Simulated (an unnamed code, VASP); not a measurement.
# ZnO: VASP beside the unnamed code

```
CELL_PARAMETERS angstrom
3.23083 0.00000 0.00000
-1.61541 2.79798 0.00000
0.00000 0.00000 5.01489
ATOMIC_POSITIONS crystal
Zn 0.33333 0.66667 0.00185
Zn 0.66667 0.33333 0.50185
O 0.33333 0.66667 0.35764
O 0.66667 0.33333 0.85764
```

Alike in both runs: task single point; functional LDA; k mesh 12 × 12 × 6; occupations gaussian, width 0.05 eV; no spin polarisation.

```csv
,VASP,unnamed code
version,VASP 6.6.1,unnamed code
potentials or method,"VASP PAW LDA potentials, release 64 (Zn, O), cutoff 520 eV","scalar-relativistic, plane waves, PAW"
valence electrons in the cell,36,36
```

|  | VASP | unnamed code | unnamed code less VASP |
| --- | --- | --- | --- |
| gap on the k mesh at the Fermi level (eV) | 0.84 | 0.83 | -0.013 |
| least direct gap on the mesh (eV) | 0.84 | 0.83 | -0.013 |
| pressure (GPa) | 5.2 | 3.9 | -1.27 |
| traceless stress, the component that is largest in VASP (GPa) | 21.74 | 20.60 | -1.136 |
| rms of the force components (eV/Å) | 1.250 | 1.183 | -0.0670 |

LDA's correlation is that of Perdew and Zunger in VASP and of Perdew and Wang (1992) in the unnamed code. Atom by atom the forces differ by 0.067 eV/Å (rms over components).

Cost of the runs:

- unnamed code: 23 s of wall time on 1 thread of an Arm Neoverse N1, started by `dft run input.yaml --threads 1 --pin off --max-ram 2048MiB --backend cpu --events-out ev --progress --plain --runs-dir out`.

Each run was timed once on a shared host, so it is rough. A time includes anything else that the run computed. The unnamed code was a development build. These times show the scale of the cost.
